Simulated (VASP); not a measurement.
A run of VASP 6.6.1 is set up as follows.

INCAR

```
ALGO = Normal
EDIFF = 1E-7
EDIFFG = -0.002
ENCUT = 500
GGA = PS
GGA_COMPAT = False
IBRION = 2
ISIF = 3
ISMEAR = -1
LASPH = True
LCHARG = False
LREAL = False
LWAVE = False
NELM = 120
NELMIN = 4
NSW = 100
PREC = Accurate
SIGMA = 0.05
```

KPOINTS

```
k-points
0
Gamma
  14 14 10
```

File POSCAR:

```
HfB2
1.0
    3.1400000000      0.0000000000      0.0000000000
   -1.5700000000      2.7193197679      0.0000000000
    0.0000000000      0.0000000000      3.4800000000
Hf B
1 2
Direct
    0.0000000000      0.0000000000      0.0000000000
    0.3333333333      0.6666666667      0.5000000000
    0.6666666667      0.3333333333      0.5000000000
```

Potentials or basis: VASP PAW PBE potentials, release 64 (Hf_pv, B).

Launch:

```sh
$ cat potpaw_PBE.64/Hf_pv/POTCAR potpaw_PBE.64/B/POTCAR > POTCAR
$ mpirun -np 1 vasp_std > vasp.out
```

Question: What does it give for the relaxed volume?

Answer: 9.73 Å³/atom.

Question: Predict the space group after relaxing (to 0.1 Å).

Answer: P6/mmm (No. 191).

Question: Predict the band gap on the k mesh.

Answer: Zero (bands 8 and 9 overlap by 1.14 eV).

Question: Predict the relaxed cell.

Answer: a = 3.127 Å, b = 3.127 Å, c = 3.447 Å, α = 90.00°, β = 90.00°, γ = 120.00°.

Step by step:
```
step  energy change (eV)  largest force (eV/Å)  pressure (GPa)  volume (Å³)
   1              0.0000                0.0000           -4.47        29.71
   2              0.0046                0.0000            6.27        28.54
   3             -0.0077                0.0000            0.08        29.19
   4             -0.0079                0.0000           -0.01        29.19
```

Caveat: the PAW data sets were made with another functional, which shifts forces and pressure a little; spin-orbit coupling is left out, which moves the levels of the heavy elements.

Timing: the PBEsol cell relaxation behind this (3 atoms in its input) needed 1.9 min of wall time on one MPI rank of Intel Xeon (Emerald Rapids). The host was shared, so the time is rough.
